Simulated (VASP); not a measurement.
# BO (Pm-3m) in VASP: further runs

The runs below take BO through single point, relaxation of cell and atoms, with PBE.

Program: VASP 6.6.1. These are calculated values, not measurements. Logs are shortened: lines on timing, memory, paths and dates and some standing lists are left out, and cuts for length are marked.

## Step 1: The cell of the first run

The structure is cubic, space group Pm-3m (No. 221). The conventional cell has a = 2.423 Å, b = 2.423 Å, c = 2.423 Å, α = 90.00°, β = 90.00°, γ = 90.00°. Within 2.8 Å of B (site symmetry m-3m) lie 8 O at 2.10 Å and 6 B at 2.42 Å. O (site symmetry m-3m) has 8 B at 2.10 Å and 6 O at 2.42 Å within 2.8 Å.

The cell was generated, and may not be a known phase.

## Step 2: Single point, PBE

File INCAR:

```
SYSTEM = BO
PREC = Accurate
ENCUT = 600
EDIFF = 1E-6
ISMEAR = 0
SIGMA = 0.1
LREAL = .False.
LASPH = .True.
NELM = 120
ALGO = Normal
ISIF = 2
LWAVE = .False.
LCHARG = .False.
GGA = PE
NBANDS = 12
GGA_COMPAT = .False.
```

File KPOINTS:

```
Automatic mesh
0
Gamma
  6 6 6
  0 0 0
```

File POSCAR:

```
BO
1.0
    2.4229549804      0.0000000000      0.0000000000
    0.0000000000      2.4229549804      0.0000000000
    0.0000000000      0.0000000000      2.4229549804
B O
1 1
Direct
    0.0000000000      0.0000000000      0.0000000000
    0.5000000000      0.5000000000      0.5000000000
```

Potentials or basis: VASP PAW PBE potentials, release 64 (B, O).

The run is started by

```
cat potpaw_PBE.64/B/POTCAR potpaw_PBE.64/O/POTCAR > POTCAR
mpirun -np 1 vasp_std > vasp.out
```

OUTCAR:

```text
SYSTEM = BO
   PREC = Accurate
   ENCUT = 600
   EDIFF = 1E-6
   ISMEAR = 0
   LREAL = .False.
   LASPH = .True.
   NELM = 120
   ISIF = 2
   GGA = PE

 ion  position               nearest neighbor table
   1  0.000  0.000  0.000-
   2  0.500  0.500  0.500-

  LATTYP: Found a simple cubic cell.
 ALAT       =     2.4229549804

  Lattice vectors:

 A1 = (   2.4229549804,   0.0000000000,   0.0000000000)
 A2 = (   0.0000000000,   2.4229549804,   0.0000000000)
 A3 = (   0.0000000000,   0.0000000000,   2.4229549804)

Analysis of symmetry for initial positions (statically):
=====================================================================
 Subroutine PRICEL returns:
 Original cell was already a primitive cell.

 Routine SETGRP: Setting up the symmetry group for a
 simple cubic supercell.

 Subroutine GETGRP returns: Found 48 space group operations
 (whereof 48 operations were pure point group operations)
 out of a pool of 48 trial point group operations.

The static configuration has the point symmetry O_h .

Analysis of symmetry for dynamics (positions and initial velocities):
=====================================================================
 Subroutine PRICEL returns:
 Original cell was already a primitive cell.

 Routine SETGRP: Setting up the symmetry group for a
 simple cubic supercell.

 Subroutine GETGRP returns: Found 48 space group operations
 (whereof 48 operations were pure point group operations)
 out of a pool of 48 trial point group operations.

The dynamic configuration has the point symmetry O_h .

 Subroutine INISYM returns: Found 48 space group operations
 (whereof 48 operations are pure point group operations),
 and found     1 'primitive' translations

----------------------------------------------------------------------------------------

                                     Primitive cell

  volume of cell :      14.2245

  direct lattice vectors                    reciprocal lattice vectors
     2.422954980  0.000000000  0.000000000     0.412719183  0.000000000  0.000000000
     0.000000000  2.422954980  0.000000000     0.000000000  0.412719183  0.000000000
     0.000000000  0.000000000  2.422954980     0.000000000  0.000000000  0.412719183

  length of vectors
     2.422954980  2.422954980  2.422954980     0.412719183  0.412719183  0.412719183

  position of ions in fractional coordinates (direct lattice)
     0.000000000  0.000000000  0.000000000
     0.500000000  0.500000000  0.500000000

  ion indices of the primitive-cell ions
   primitive index   ion index
                 1           1
                 2           2

----------------------------------------------------------------------------------------

 KPOINTS: Automatic mesh

Automatic generation of k-mesh.
 Grid dimensions read from file:
 generate k-points for:    6    6    6

 Generating k-lattice:

  Cartesian coordinates                     Fractional coordinates (reciprocal lattice)
     0.068786531  0.000000000  0.000000000     0.166666667  0.000000000  0.000000000
     0.000000000  0.068786531  0.000000000     0.000000000  0.166666667  0.000000000
     0.000000000  0.000000000  0.068786531     0.000000000  0.000000000  0.166666667

  Length of vectors
     0.068786531  0.068786531  0.068786531

  Shift w.r.t. Gamma in fractional coordinates (k-lattice)
     0.000000000  0.000000000  0.000000000

 Subroutine IBZKPT returns following result:
 ===========================================

 Found     20 irreducible k-points:

 Following reciprocal coordinates:
            Coordinates               Weight
  0.000000  0.000000  0.000000      1.000000
  0.166667  0.000000  0.000000      6.000000
  0.333333  0.000000  0.000000      6.000000
  0.500000  0.000000  0.000000      3.000000
  0.166667  0.166667  0.000000     12.000000
  0.333333  0.166667  0.000000     24.000000
[... 12 lines left out ...]
  0.500000  0.500000  0.333333      6.000000
  0.500000  0.500000  0.500000      1.000000
   k-points           NKPTS =     20   k-points in BZ     NKDIM =     20   number of bands    NBANDS=     12
   number of dos      NEDOS =    301   number of ions     NIONS =      2
   total plane-waves  NPLWV =   8000
   dimension x,y,z NGX =    20 NGY =   20 NGZ =   20
   dimension x,y,z NGXF=    40 NGYF=   40 NGZF=   40
   ions per type =               1   1
   NGX,Y,Z   is equivalent  to a cutoff of  13.72, 13.72, 13.72 a.u.
   NGXF,Y,Z  is equivalent  to a cutoff of  27.45, 27.45, 27.45 a.u.
 SYSTEM =  BO
   PREC   = accura    normal or accurate (medium, high low for compatibility)
   ISTART =      0    job   : 0-new  1-cont  2-samecut
   ICHARG =      2    charge: 1-file 2-atom 10-const
   ISPIN  =      1    spin polarized calculation?
   LNONCOLLINEAR =      F non collinear calculations
   LSORBIT =      F    spin-orbit coupling
   LASPH  =      T    aspherical Exc in radial PAW
   ENCUT  =  600.0 eV  44.10 Ry    6.64 a.u.   4.84  4.84  4.84*2*pi/ulx,y,z
   NELM   =    120;   NELMIN=  2; NELMDL= -5     # of ELM steps
   EDIFF  = 0.1E-05   stopping-criterion for ELM
   LREAL  =      F    real-space projection
   EDIFFG = 0.1E-04   stopping-criterion for IOM
   NSW    =      0    number of steps for IOM
   IBRION =     -1    ionic relax: 0-MD 1-quasi-New 2-CG
   NFREE  =      0    steps in history (QN), initial steepest desc. (CG)
   ISIF   =      2    stress and relaxation
   ISYM   =      2    0-nonsym 1-usesym 2-fastsym
   POTIM  = 0.5000    time-step for ionic-motion
   TEBEG  =    0.0;   TEEND  =   0.0 temperature during run
   PSTRESS=    0.0 pullay stress
   NELECT =       9.0000    total number of electrons
   NUPDOWN=      -1.0000    fix difference up-down
   EMIN   =  10.00;   EMAX   =-10.00  energy-range for DOS
   EFERMI =   0.00;   METHOD = LEGACY
   ISMEAR =     0;   SIGMA  =   0.10  broadening in eV -4-tet -1-fermi 0-gaus
   EFERMI_NEDOS =   21; number of points for ismear=-14 and -15
   IALGO  =     38    algorithm
   IMIX   =      4    mixing-type and parameters
     AMIX     =   0.40;   BMIX     =  1.00
     AMIX_MAG =   1.60;   BMIX_MAG =  1.00
  volume/ion in A,a.u.               =       7.11        48.00
  Fermi-wavevector in a.u.,A,eV,Ry     =   1.405434  2.655884 26.874820  1.975244
  Thomas-Fermi vector in A             =   2.527895
   LORBIT       =      0    0 simple, 1 ext, 2 COOP (PROOUT), +10 PAW based schemes
   GGA     = PE    functional components
   LHFCALC =     F    Hartree Fock is set to
   AEXX    =    0.0000 exact exchange contribution
   IVDW    =     0    specifies the selected vdW correction
   LEPSILON=     F    determine dielectric tensor
   LRPA    =     F    only Hartree local field effects (RPA)
 non-spin polarized calculation
 Gauss-broadening in eV      SIGMA  =   0.10
  energy-cutoff  :      600.00
  volume of cell :       14.22
 maximum number of plane-waves:       487
 NGX is ok and might be reduce to    20

 number of electron       8.9999995 magnetization

 Free energy of the ion-electron system (eV)
  ---------------------------------------------------
  ext. energy  EPLUGINS =         0.00000000
  ---------------------------------------------------
  free energy    TOTEN  =        -8.76429733 eV

  energy without entropy =       -8.75740917  energy(sigma->0) =       -8.76085325

 E-fermi :   7.2621     XC(G=0): -12.4696

 val. band max:        7.1619687868   @ k =   0.1667   0.1667   0.0000
 cond. band min:       7.3217618524   @ k =   0.3333   0.3333   0.1667
 fundamental gap:      0.1597930655
 Fermi energy:         7.2621284583

 k-point     1 :       0.0000    0.0000    0.0000
  band No.  band energies     occupation
      1     -15.2964      2.00000
      2       3.3482      2.00000
      3       3.4529      2.00000
      4       3.4529      2.00000
      5       3.4529      2.00000
      6      15.3931      0.00000
      7      15.3931      0.00000
      8      15.3931      0.00000
      9      19.4951      0.00000
     10      19.4951      0.00000
     11      39.0747      0.00000
     12      40.2600      0.00000

 k-point     2 :       0.1667    0.0000    0.0000
  band No.  band energies     occupation
      1     -14.8931      2.00000
      2       0.1640      2.00000
      3       3.7623      2.00000
      4       3.7623      2.00000
      5       5.5266      2.00000
      6      13.6918      0.00000
      7      14.9521      0.00000
      8      14.9521      0.00000
      9      20.1971      0.00000
     10      23.1171      0.00000
     11      37.2494      0.00000
     12      37.8580      0.00000

 k-point     3 :       0.3333    0.0000    0.0000
  band No.  band energies     occupation
      1     -13.8966      2.00000
      2      -3.1325      2.00000
      3       4.4776      2.00000
      4       4.4776      2.00000
      5       6.9456      1.99999
      6      11.6510      0.00000
      7      13.9258      0.00000
      8      13.9258      0.00000
      9      22.2874      0.00000
     10      29.6298      0.00000
     11      30.9411      0.00000
     12      36.1512      0.00000
[... 226 lines left out ...]
 k-point    19 :       0.5000    0.5000    0.3333
  band No.  band energies     occupation
      1     -10.6692      2.00000
      2       0.1728      2.00000
      3       0.1728      2.00000
      4       2.3422      2.00000
      5       5.0742      2.00000
      6       8.0688      0.00000
      7       8.0688      0.00000
      8      10.6817      0.00000
      9      28.1671      0.00000
     10      29.6065      0.00000
     11      29.6065      0.00000
     12      38.3119      0.00000

 k-point    20 :       0.5000    0.5000    0.5000
  band No.  band energies     occupation
      1     -10.3326      2.00000
      2       1.3885      2.00000
      3       1.3885      2.00000
      4       1.3885      2.00000
      5       6.1648      2.00000
      6       6.1648      2.00000
      7       6.1648      2.00000
      8       8.9093      0.00000
      9      29.6560      0.00000
     10      29.6560      0.00000
     11      29.6560      0.00000
     12      40.7963      0.00000

------------------------ aborting loop because EDIFF is reached ----------------------------------------

  FORCE on cell =-STRESS in cart. coord.  units (eV):
  Direction    XX          YY          ZZ          XY          YZ          ZX
  --------------------------------------------------------------------------------------
  -------------------------------------------------------------------------------------
  Total       -0.0378118     -0.0378118     -0.0378118      0.0000000      0.0000000      0.0000000
  in kB       -4.2589464     -4.2589464     -4.2589464      0.0000000      0.0000000      0.0000000
  external PRESSURE =      -4.2589464 kB  Pullay stress =       0.0000000 kB

 VOLUME and BASIS-vectors are now :
 -----------------------------------------------------------------------------
  energy-cutoff  :      600.00
  volume of cell :       14.22
      direct lattice vectors                 reciprocal lattice vectors
     2.422954980  0.000000000  0.000000000     0.412719183  0.000000000  0.000000000
     0.000000000  2.422954980  0.000000000     0.000000000  0.412719183  0.000000000
     0.000000000  0.000000000  2.422954980     0.000000000  0.000000000  0.412719183

 POSITION                                       TOTAL-FORCE (eV/Angst)
 -----------------------------------------------------------------------------------
      0.00000      0.00000      0.00000         0.000000      0.000000      0.000000
      1.21148      1.21148      1.21148         0.000000      0.000000      0.000000
 -----------------------------------------------------------------------------------
    total drift:                                0.000000      0.000000      0.000000

  FREE ENERGIE OF THE ION-ELECTRON SYSTEM (eV)
  ---------------------------------------------------
  free  energy   TOTEN  =        -8.7642973275 eV

  energy  without entropy=       -8.7574091700  energy(sigma->0) =       -8.76085325
```

Run time: 5.4 s. Hardware: 1 thread of Intel Xeon 8481C, shared host; peak memory 0.11 GiB.

Results:

- Free energy: -8.7643 eV
- Pressure: -0.4 GPa
- Band gap on the k mesh: zero (an odd number of electrons rules out a gap without spin polarisation)

Caveat: the k points lie up to 0.43 Å⁻¹ apart, too coarse for converged energies and pressures of a metal; an odd number of electrons without spin polarisation forces a metal; a magnetic or distorted state may lie lower.

## Step 3: Single point, PBE, collinear spin, ferromagnetic start

This run uses another cell than the first one, of 9.05 Å³/atom.

File INCAR:

```
ALGO     = Normal         # electronic algorithm
EDIFF    = 1E-6           # SCF threshold, eV
ENCUT    = 600            # plane-wave cutoff, eV
GGA      = PE             # functional
GGA_COMPAT= False        
ISIF     = 2              # what is computed and relaxed
ISMEAR   = 0              # smearing method
ISPIN    = 2              # spin polarisation
LASPH    = True           # aspherical terms in the spheres
LCHARG   = False          # write CHGCAR
LORBIT   = 11             # projections on sites
LREAL    = False          # projectors in reciprocal space
LWAVE    = False          # write WAVECAR
MAGMOM   = 0 1            # initial moments
NBANDS   = 16             # bands
NELM     = 200            # most SCF steps
PREC     = Accurate       # precision mode
SIGMA    = 0.1            # smearing width, eV
```

File KPOINTS:

```
k-points
0
Gamma
  6 6 6
```

File POSCAR:

```
BO
1.0
    2.6256498100      0.0000000000      0.0000000000
    0.0000000000      2.6256498100      0.0000000000
    0.0000000000      0.0000000000      2.6256498100
B O
1 1
Direct
    0.0000000000      0.0000000000      0.0000000000
    0.5000000000      0.5000000000      0.5000000000
```

Potentials or basis: VASP PAW PBE potentials, release 64 (B, O).

The run is started by

```
cat potpaw_PBE.64/B/POTCAR potpaw_PBE.64/O/POTCAR > POTCAR
mpirun -np 1 vasp_std > vasp.out
```

It took 9.2 s on 1 thread of Intel Xeon 8481C, shared host; peak memory 0.14 GiB.

Results (log left out):

```
Free energy                                           : -8.3727 eV
Pressure                                              : -25.9 GPa
Net moment                                            : 0.00 μB per cell
Valence electrons inside the program's atomic spheres : B 1.23; O 4.77
```

Levels at points of the mesh, in eV from the Fermi level:
Spin up:
```
           k point  band 1  band 2  band 3  band 4  band 5  band 6  band 7  band 8  band 9  band 10
(0.00, 0.00, 0.00)  -19.57   -4.48   -2.42   -2.42   -2.42    6.99    6.99    6.99   12.52    12.52
(0.50, 0.00, 0.00)  -18.25   -9.18   -1.35   -1.35    0.51    2.35    5.63    5.63   17.07    18.94
(0.50, 0.50, 0.00)  -17.25   -6.40   -6.40   -3.19   -0.93    4.68    4.68    6.80   14.91    21.14
(0.50, 0.50, 0.50)  -16.55   -3.88   -3.88   -3.88    0.13    0.13    0.13    0.46   19.78    19.78
```
Spin down:
```tsv
k point	band 2	band 3	band 4	band 5	band 6	band 7	band 8	band 9
(0.00, 0.00, 0.00)	-4.47	-2.42	-2.42	-2.42	6.99	6.99	6.99	12.52
(0.50, 0.00, 0.00)	-9.17	-1.35	-1.35	0.51	2.35	5.64	5.64	17.07
(0.50, 0.50, 0.00)	-6.40	-6.40	-3.18	-0.93	4.69	4.69	6.80	14.91
(0.50, 0.50, 0.50)	-3.88	-3.88	-3.88	0.14	0.14	0.14	0.46	19.78
```

Caveat: the k points lie up to 0.40 Å⁻¹ apart.

## Step 4: Single point, PBE

This run uses another cell than the first one, of 6.94 Å³/atom.

File INCAR:

```
SYSTEM = BO
PREC = Accurate
ENCUT = 600
EDIFF = 1E-6
ISMEAR = 0
SIGMA = 0.1
LREAL = .False.
LASPH = .True.
NELM = 120
ALGO = Normal
ISIF = 2
LWAVE = .False.
LCHARG = .False.
GGA = PE
NBANDS = 12
GGA_COMPAT = .False.
```

File KPOINTS:

```
regular mesh
0
Gamma
  22 22 22
  0 0 0
```

File POSCAR:

```
BO
1.0
    2.4036645840      0.0000000000      0.0000000000
    0.0000000000      2.4036645840      0.0000000000
    0.0000000000      0.0000000000      2.4036645840
B O
1 1
Direct
    0.0000000000      0.0000000000      0.0000000000
    0.5000000000      0.5000000000      0.5000000000
```

Potentials or basis: VASP PAW PBE potentials, release 64 (B, O).

The run is started by

```
cat potpaw_PBE.64/B/POTCAR potpaw_PBE.64/O/POTCAR > POTCAR
mpirun -np 1 vasp_std > vasp.out
```

OUTCAR:

```text
SYSTEM = BO
   PREC = Accurate
   ENCUT = 600
   EDIFF = 1E-6
   ISMEAR = 0
   LREAL = .False.
   LASPH = .True.
   NELM = 120
   ISIF = 2
   GGA = PE

 ion  position               nearest neighbor table
   1  0.000  0.000  0.000-
   2  0.500  0.500  0.500-

  LATTYP: Found a simple cubic cell.
 ALAT       =     2.4036645840

  Lattice vectors:

 A1 = (   2.4036645840,   0.0000000000,   0.0000000000)
 A2 = (   0.0000000000,   2.4036645840,   0.0000000000)
[... 545 lines left out ...]

------------------------ aborting loop because EDIFF is reached ----------------------------------------

  FORCE on cell =-STRESS in cart. coord.  units (eV):
  Direction    XX          YY          ZZ          XY          YZ          ZX
  --------------------------------------------------------------------------------------
  -------------------------------------------------------------------------------------
  Total       -0.0341287     -0.0341287     -0.0341287      0.0000000      0.0000000     -0.0000000
  in kB       -3.9373941     -3.9373941     -3.9373941      0.0000000      0.0000000     -0.0000000
  external PRESSURE =      -3.9373941 kB  Pullay stress =       0.0000000 kB

 VOLUME and BASIS-vectors are now :
 -----------------------------------------------------------------------------
  energy-cutoff  :      600.00
  volume of cell :       13.89
      direct lattice vectors                 reciprocal lattice vectors
     2.403664584  0.000000000  0.000000000     0.416031424  0.000000000  0.000000000
     0.000000000  2.403664584  0.000000000     0.000000000  0.416031424  0.000000000
     0.000000000  0.000000000  2.403664584     0.000000000  0.000000000  0.416031424

 POSITION                                       TOTAL-FORCE (eV/Angst)
 -----------------------------------------------------------------------------------
      0.00000      0.00000      0.00000         0.000000      0.000000      0.000000
      1.20183      1.20183      1.20183         0.000000      0.000000      0.000000
 -----------------------------------------------------------------------------------
    total drift:                                0.000000      0.000000      0.000000

  FREE ENERGIE OF THE ION-ELECTRON SYSTEM (eV)
  ---------------------------------------------------
  free  energy   TOTEN  =        -8.8093504748 eV

  energy  without entropy=       -8.8073215198  energy(sigma->0) =       -8.80833600
```

OSZICAR:

```text
N       E                     dE             d eps       ncg     rms          rms(c)
DAV:   1     0.239471531916E+02    0.23947E+02   -0.55893E+03  8856   0.782E+02
DAV:   2    -0.864504467831E+01   -0.32592E+02   -0.31185E+02 10680   0.160E+02
DAV:   3    -0.938205938139E+01   -0.73701E+00   -0.73558E+00 10760   0.211E+01
DAV:   4    -0.938309672091E+01   -0.10373E-02   -0.10373E-02  9528   0.899E-01
DAV:   5    -0.938309787500E+01   -0.11541E-05   -0.11535E-05 10652   0.281E-02    0.483E+00
DAV:   6    -0.885734044308E+01    0.52576E+00   -0.54895E+00  9108   0.111E+01    0.201E+00
DAV:   7    -0.881141957057E+01    0.45921E-01   -0.32241E-01  9160   0.303E+00    0.723E-01
DAV:   8    -0.881003572989E+01    0.13838E-02   -0.22662E-02  9296   0.132E+00    0.227E-01
DAV:   9    -0.880931670308E+01    0.71903E-03   -0.13681E-03  9972   0.310E-01    0.418E-02
DAV:  10    -0.880935150870E+01   -0.34806E-04   -0.80456E-05 10180   0.744E-02    0.845E-03
DAV:  11    -0.880935040431E+01    0.11044E-05   -0.29078E-06  8748   0.117E-02    0.174E-03
DAV:  12    -0.880935047482E+01   -0.70516E-07   -0.74229E-08  5024   0.260E-03
   1 F= -.88093505E+01 E0= -.88083360E+01  d E =-.202896E-02
```

stdout:

```text
POSCAR found type information on POSCAR B O
 POSCAR found :  2 types and       2 ions
 scaLAPACK will be used
 LDA part: xc-table for (Slater+PW92), standard interpolation
 POSCAR, INCAR and KPOINTS ok, starting setup
 FFT: planning ... GRIDC
 FFT: planning ... GRID_SOFT
 FFT: planning ... GRID
 WAVECAR not read
 entering main loop
```

Run time: 48 s. Hardware: 1 thread of Intel Xeon 8481C, shared host; peak memory 0.18 GiB.

What came out:

```
Free energy            : -8.8094 eV
Pressure               : -0.4 GPa
Band gap on the k mesh : zero (an odd number of electrons rules out a gap without spin polarisation)
```

Caveat: an odd number of electrons without spin polarisation forces a metal; a magnetic or distorted state may lie lower.

(Part 1 of 2 ends here.)

The gap in the log of VASP goes by the Fermi energy; the results here count the filled bands.